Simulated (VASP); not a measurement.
Set up this calculation in VASP 6.6.1, as the native input.

```yaml
Task: single point
Functional: r2SCAN
Potentials_or_basis: VASP PAW PBE potentials, release 64 (Sr_sv, Se, Br)
Cutoff: 520 eV
k_mesh: 4 × 4 × 3, shifted
Occupations: gaussian, width 0.2178 eV
Spin: no spin polarisation
Dipole_correction: no
Further_INCAR_settings: ALGO = Normal; EDIFF = 1e-07
```

SrSeBr:

```
CELL_PARAMETERS angstrom
4.46910 0.06973 0.06371
0.06973 4.47062 -0.03590
0.10745 -0.06054 7.78615
ATOMIC_POSITIONS crystal
Sr 0.24202 0.27485 0.17231
Sr 0.75979 0.67582 0.84135
Se 0.75318 0.24191 0.03100
Se 0.30117 0.75930 0.01219
Br 0.20386 0.13952 0.64732
Br 0.79302 0.80222 0.33259
```

One way to write it, as run:

POSCAR

```
SrSeBr
1.0
    4.4690951000      0.0697289900      0.0637148100
    0.0697289900      4.4706185800     -0.0359017300
    0.1074471300     -0.0605433200      7.7861533200
Sr Se Br
2 2 2
Direct
    0.2420220000      0.2748450000      0.1723090000
    0.7597940000      0.6758210000      0.8413550000
    0.7531820000      0.2419150000      0.0310010000
    0.3011660000      0.7592960000      0.0121900000
    0.2038580000      0.1395240000      0.6473180000
    0.7930220000      0.8022230000      0.3325930000
```

INCAR.step1

```
SYSTEM = SrSeBr
  PREC = Accurate
  ENCUT = 520
  ISMEAR = -5
  SIGMA = 0.2178
  LREAL = .False.
  LASPH = .True.
  NELM = 100
  GGA = PE
  ALGO = Normal
  EDIFF = 1E-4
  LWAVE = .True.
  LCHARG = .False.
```

INCAR.step2

```
SYSTEM = SrSeBr
  PREC = Accurate
  ENCUT = 520
  EDIFF = 1E-7
  ISMEAR = 0
  SIGMA = 0.2178
  LREAL = .False.
  LASPH = .True.
  NELM = 100
  ALGO = Normal
  ISIF = 2
  LWAVE = .False.
  LCHARG = .False.
  METAGGA = R2SCAN
  LMIXTAU = .True.
  LORBIT = 10
  ISTART = 1
```

KPOINTS

```
Automatic mesh
0
Gamma
  4 4 3
  0 0.5 0
```

Potentials or basis: VASP PAW PBE potentials, release 64 (Sr_sv, Se, Br).

Launch:

```bash
$ cat potpaw_PBE.64/Sr_sv/POTCAR potpaw_PBE.64/Se/POTCAR potpaw_PBE.64/Br/POTCAR > POTCAR
$ cp INCAR.step1 INCAR
$ mpirun -np 1 vasp_std > vasp.out
$ cp INCAR.step2 INCAR
$ mpirun -np 1 vasp_std > vasp.out
```

Results of the run:

- Pressure: 24.3 GPa
- Largest force: 8.664 eV/Å
- Band gap on the k mesh: zero (bands 23 and 24 overlap by 0.45 eV)
- Valence electrons inside the program's atomic spheres: Sr 8.47, 8.38; Se 4.12, 4.11; Br 4.89, 4.90

Caveat: the cell stands under pressure; the PAW data sets were made with another functional, which shifts forces and pressure a little; tetrahedron occupations give inexact forces and stress in metals.

Wall time 4.3 min on 1 thread of Intel(R) Xeon(R) Platinum 8488C (Sapphire Rapids) (shared host), peak memory 0.34 GiB.
